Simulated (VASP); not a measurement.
# Cs2TiTlF6 (Fm-3m) in VASP: single point with PBEsol

Aim: the single point of Cs2TiTlF6 with PBEsol.

Everything below comes from runs of VASP 6.6.1. Logs are shortened: lines on timing, memory, paths and dates and some standing lists are left out, and cuts for length are marked.

### Step 1. The cell of the first run

It takes space group Fm-3m (No. 225, cubic). The conventional cell has a = 9.147 Å, b = 9.147 Å, c = 9.147 Å, α = 90.00°, β = 90.00°, γ = 90.00°. Within 2.5 Å of Ti (site symmetry m-3m) lie 6 F at 1.92 Å. Within 2.5 Å of F (site symmetry 4mm) lie 1 Ti at 1.92 Å. Cs (site symmetry -43m) has 12 F at 3.25 Å and 4 Ti at 3.96 Å and 4 Tl at 3.96 Å within 4.3 Å. Within 3.5 Å of Tl (site symmetry m-3m) lie 6 F at 2.65 Å.

### Step 2. Single point, PBEsol

File POSCAR:

```
Cs2TiTlF6
1.0
    0.0000000000      4.5733839100      4.5733839100
    4.5733839100      0.0000000000      4.5733839100
    4.5733839100      4.5733839100      0.0000000000
Ti F Cs Tl
1 6 2 1
Direct
    0.0000000000      0.0000000000      0.0000000000
    0.7900000000      0.2100000000      0.2100000000
    0.2100000000      0.7900000000      0.2100000000
    0.2100000000      0.7900000000      0.7900000000
    0.7900000000      0.2100000000      0.7900000000
    0.2100000000      0.2100000000      0.7900000000
    0.7900000000      0.7900000000      0.2100000000
    0.2500000000      0.2500000000      0.2500000000
    0.7500000000      0.7500000000      0.7500000000
    0.5000000000      0.5000000000      0.5000000000
```

File INCAR.step1:

```
PREC = Accurate
ENCUT = 1010
EDIFF = 1E-6
ISMEAR = 1
SIGMA = 0.0653
LREAL = False
LASPH = True
NELM = 120
ALGO = Normal
ISIF = 2
LWAVE = False
LCHARG = True
LMAXMIX = 4
GGA = PS
NBANDS = 54
GGA_COMPAT = False
NEDOS = 2001
LORBIT = 11
```

File KPOINTS.step1:

```
Automatic mesh
0
Gamma
  5 5 5
```

File INCAR.step2:

```
PREC = Accurate
ENCUT = 1010
EDIFF = 1E-6
ISMEAR = -5
SIGMA = 0.0653
LREAL = False
LASPH = True
NELM = 120
ALGO = Normal
ISIF = 2
LWAVE = False
LCHARG = False
LMAXMIX = 4
GGA = PS
LORBIT = 10
NEDOS = 1001
ICHARG = 11
GGA_COMPAT = False
```

File KPOINTS.step2:

```
Automatic mesh
0
Gamma
  8 8 8
```

Potentials or basis: VASP PAW PBE potentials, release 64 (Ti_sv, F_h, Cs_sv, Tl_d).

Command:

```console
> cat potpaw_PBE.64/Ti_sv/POTCAR potpaw_PBE.64/F_h/POTCAR potpaw_PBE.64/Cs_sv/POTCAR potpaw_PBE.64/Tl_d/POTCAR > POTCAR
> cp INCAR.step1 INCAR
> cp KPOINTS.step1 KPOINTS
> mpirun -np 1 vasp_std > vasp.out
> cp INCAR.step2 INCAR
> cp KPOINTS.step2 KPOINTS
> mpirun -np 1 vasp_std > vasp.out
```

OUTCAR:

```text
PREC = Accurate
   ENCUT = 1010
   EDIFF = 1E-6
   ISMEAR = -5
   LREAL = False
   LASPH = True
   NELM = 120
   ISIF = 2
   GGA = PS
   LORBIT = 10
   ICHARG = 11

 ion  position               nearest neighbor table
   1  0.000  0.000  0.000-   2 1.92   3 1.92   4 1.92   5 1.92   6 1.92   7 1.92
   2  0.790  0.210  0.210-   1 1.92  10 2.65
   3  0.210  0.790  0.210-   1 1.92  10 2.65
   4  0.210  0.790  0.790-   1 1.92  10 2.65
   5  0.790  0.210  0.790-   1 1.92  10 2.65
   6  0.210  0.210  0.790-   1 1.92  10 2.65
   7  0.790  0.790  0.210-   1 1.92  10 2.65
   8  0.250  0.250  0.250-
   9  0.750  0.750  0.750-
  10  0.500  0.500  0.500-   2 2.65   3 2.65   4 2.65   5 2.65   6 2.65   7 2.65

  LATTYP: Found a face centered cubic cell.
 ALAT       =     9.1467678200

  Lattice vectors:

 A1 = (   0.0000000000,   4.5733839100,   4.5733839100)
 A2 = (   4.5733839100,   0.0000000000,   4.5733839100)
 A3 = (   4.5733839100,   4.5733839100,   0.0000000000)

Analysis of symmetry for initial positions (statically):
=====================================================================
 Subroutine PRICEL returns:
 Original cell was already a primitive cell.

 Routine SETGRP: Setting up the symmetry group for a
 face centered cubic supercell.

 Subroutine GETGRP returns: Found 48 space group operations
 (whereof 48 operations were pure point group operations)
 out of a pool of 48 trial point group operations.

The static configuration has the point symmetry O_h .

Analysis of symmetry for dynamics (positions and initial velocities):
=====================================================================
 Subroutine PRICEL returns:
 Original cell was already a primitive cell.

 Routine SETGRP: Setting up the symmetry group for a
 face centered cubic supercell.

 Subroutine GETGRP returns: Found 48 space group operations
 (whereof 48 operations were pure point group operations)
 out of a pool of 48 trial point group operations.

The dynamic configuration has the point symmetry O_h .

 Subroutine INISYM returns: Found 48 space group operations
 (whereof 48 operations are pure point group operations),
 and found     1 'primitive' translations

[... 126 lines left out ...]
   EFERMI =   0.00;   METHOD = LEGACY
   ISMEAR =    -5;   SIGMA  =   0.07  broadening in eV -4-tet -1-fermi 0-gaus
   EFERMI_NEDOS =   21; number of points for ismear=-14 and -15
   IALGO  =     38    algorithm
   IMIX   =      4    mixing-type and parameters
     AMIX     =   0.40;   BMIX     =  1.00
     AMIX_MAG =   1.60;   BMIX_MAG =  1.00
  volume/ion in A,a.u.               =      19.13       129.10
  Fermi-wavevector in a.u.,A,eV,Ry     =   1.249204  2.360654 21.232047  1.560511
  Thomas-Fermi vector in A             =   2.383256
   LORBIT       =     10    0 simple, 1 ext, 2 COOP (PROOUT), +10 PAW based schemes
   GGA     = PS    functional components
   LHFCALC =     F    Hartree Fock is set to
   AEXX    =    0.0000 exact exchange contribution
   IVDW    =     0    specifies the selected vdW correction
   LEPSILON=     F    determine dielectric tensor
   LRPA    =     F    only Hartree local field effects (RPA)
 non-spin polarized calculation
 Fermi weights with tetrahedron method with Bloechl corrections
  energy-cutoff  :     1010.00
  volume of cell :      191.31
 maximum number of plane-waves:     13979
 NGX is ok and might be reduce to    70

 number of electron      85.0000010 magnetization

 Free energy of the ion-electron system (eV)
  ---------------------------------------------------
  ext. energy  EPLUGINS =         0.00000000
  ---------------------------------------------------
  free energy    TOTEN  =       -52.57488788 eV

  energy without entropy =      -52.57488788  energy(sigma->0) =      -52.57488788

 E-fermi :   5.5351     XC(G=0):  -9.4095

 val. band max:        5.5322137645   @ k =   0.3750   0.2500   0.1250
 cond. band min:       5.5395119359   @ k =   0.5000   0.2500   0.0000
 fundamental gap:      0.0072981714
 Fermi energy:         5.5351255991

 k-point     1 :       0.0000    0.0000    0.0000
  band No.  band energies     occupation
      1     -53.5425      2.00000
      2     -30.1000      2.00000
      3     -30.1000      2.00000
      4     -30.1000      2.00000
      5     -20.6023      2.00000
      6     -20.2562      2.00000
[... 1285 lines left out ...]
     50       8.5080      0.00000
     51       8.5535      0.00000

 [... further k-points ...]
[... 5 lines left out ...]
  --------------------------------------------------------------------------------------
  -------------------------------------------------------------------------------------
  Total        2.7970617      2.7970617      2.7970617     -0.0000000     -0.0000000      0.0000000
  in kB       23.4244635     23.4244635     23.4244635     -0.0000000     -0.0000000      0.0000000
  external PRESSURE =      23.4244635 kB  Pullay stress =       0.0000000 kB

 VOLUME and BASIS-vectors are now :
 -----------------------------------------------------------------------------
  energy-cutoff  :     1010.00
  volume of cell :      191.31
      direct lattice vectors                 reciprocal lattice vectors
     0.000000000  4.573383910  4.573383910    -0.109328237  0.109328237  0.109328237
     4.573383910  0.000000000  4.573383910     0.109328237 -0.109328237  0.109328237
     4.573383910  4.573383910  0.000000000     0.109328237  0.109328237 -0.109328237

 POSITION                                       TOTAL-FORCE (eV/Angst)
 -----------------------------------------------------------------------------------
      0.00000      0.00000      0.00000         0.000000      0.000000     -0.000000
      1.92082      4.57338      4.57338         0.580826      0.000000     -0.000000
      4.57338      1.92082      4.57338         0.000000      0.580826     -0.000000
      7.22595      4.57338      4.57338        -0.580826      0.000000     -0.000000
      4.57338      7.22595      4.57338         0.000000     -0.580826     -0.000000
      4.57338      4.57338      1.92082         0.000000      0.000000      0.580826
      4.57338      4.57338      7.22595         0.000000      0.000000     -0.580826
      2.28669      2.28669      2.28669         0.000000     -0.000000     -0.000000
      6.86008      6.86008      6.86008         0.000000      0.000000     -0.000000
      4.57338      4.57338      4.57338         0.000000      0.000000     -0.000000
 -----------------------------------------------------------------------------------
    total drift:                               -0.000000     -0.000000      0.000000

  FREE ENERGIE OF THE ION-ELECTRON SYSTEM (eV)
  ---------------------------------------------------
  free  energy   TOTEN  =       -52.5748878818 eV

  energy  without entropy=      -52.5748878818  energy(sigma->0) =      -52.57488788

 total charge

# of ion       s       p       d       tot
------------------------------------------
    1        2.192   6.252   1.868  10.312
    2        1.292   3.189   0.000   4.481
    3        1.292   3.189   0.000   4.481
    4        1.292   3.189   0.000   4.481
    5        1.292   3.189   0.000   4.481
    6        1.292   3.189   0.000   4.481
    7        1.292   3.189   0.000   4.481
    8        1.841   4.700   0.024   6.565
    9        1.841   4.700   0.024   6.565
   10        1.315   0.148   9.684  11.147
--------------------------------------------------
tot         14.942  34.932  11.600  61.474
```

Run time: 24 min. Hardware: 1 thread of Intel Xeon Platinum 8488C (Sapphire Rapids), shared host; peak memory 1.1 GiB.

What came out:

```
Valence electrons inside the program's atomic spheres : Ti 10.31; F 4.48; Cs 6.57; Tl 11.15
```

Levels at points of the mesh, in eV from the Fermi level:
```tsv
k point	band 39	band 40	band 41	band 42	band 43	band 44	band 45	band 46
(0.00, 0.00, 0.00)	-6.53	-6.53	-6.53	-5.57	0.06	0.06	0.06	0.64
(0.50, 0.00, 0.00)	-6.61	-6.61	-6.60	-4.87	-0.07	0.01	0.01	0.72
(0.50, 0.50, 0.00)	-6.63	-6.63	-6.54	-5.55	0.02	0.15	0.15	0.64
```

Caveat: the PAW data sets were made with another functional, which shifts forces and pressure a little; spin-orbit coupling is left out, which moves the levels of the heavy elements; an odd number of electrons without spin polarisation forces a metal; a magnetic or distorted state may lie lower; semilocal functionals often make such compounds metallic where correlation or magnetic order opens a gap, which also shifts bond lengths.
